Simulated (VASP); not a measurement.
Here is a VASP 6.6.1 calculation.

File INCAR:

```
SYSTEM = GdN
PREC = Accurate
ENCUT = 600
EDIFF = 1E-6
ISMEAR = 0
SIGMA = 0.05
LREAL = .FALSE.
LASPH = .TRUE.
NELM = 200
ALGO = Normal
ISIF = 2
LWAVE = .FALSE.
LCHARG = .FALSE.
ISPIN = 2
MAGMOM = 7.73 0.27
LORBIT = 11
NUPDOWN = 7.7
LMAXMIX = 6
LDAU = .TRUE.
LDAUTYPE = 1
LDAUL = 3 -1
LDAUU = 4 0
LDAUJ = 0.5 0
LDAUPRINT = 1
GGA = PE
NBANDS = 22
GGA_COMPAT = .FALSE.
```

Contents of KPOINTS:

```
regular mesh
0
G
  7 7 7
  0 0 0
```

POSCAR

```
GdN
1.0
    0.0000000000      2.4994985700      2.4994985700
    2.4994985700      0.0000000000      2.4994985700
    2.4994985700      2.4994985700      0.0000000000
Gd N
1 1
Direct
    0.5000000000      0.5000000000      0.5000000000
    0.0000000000      0.0000000000      0.0000000000
```

Potentials or basis: VASP PAW PBE potentials, release 64 (Gd, N).

The run is started by

```console
$ cat potpaw_PBE.64/Gd/POTCAR potpaw_PBE.64/N/POTCAR > POTCAR
$ mpirun -np 1 vasp_std > vasp.out
```

(1) Estimate the pressure.

## Answers

(1) 0.7 GPa.

Caveat: the total moment is fixed, so each spin has its own Fermi level and the state may be an excited one; a cell with one magnetic atom can't hold antiferromagnetic order, which such compounds often take.

Run time: the PBE+U single point behind this (2 atoms in its input) took 64 s of wall time on one MPI rank of Intel Xeon (Emerald Rapids). The host was shared, so the time is rough.
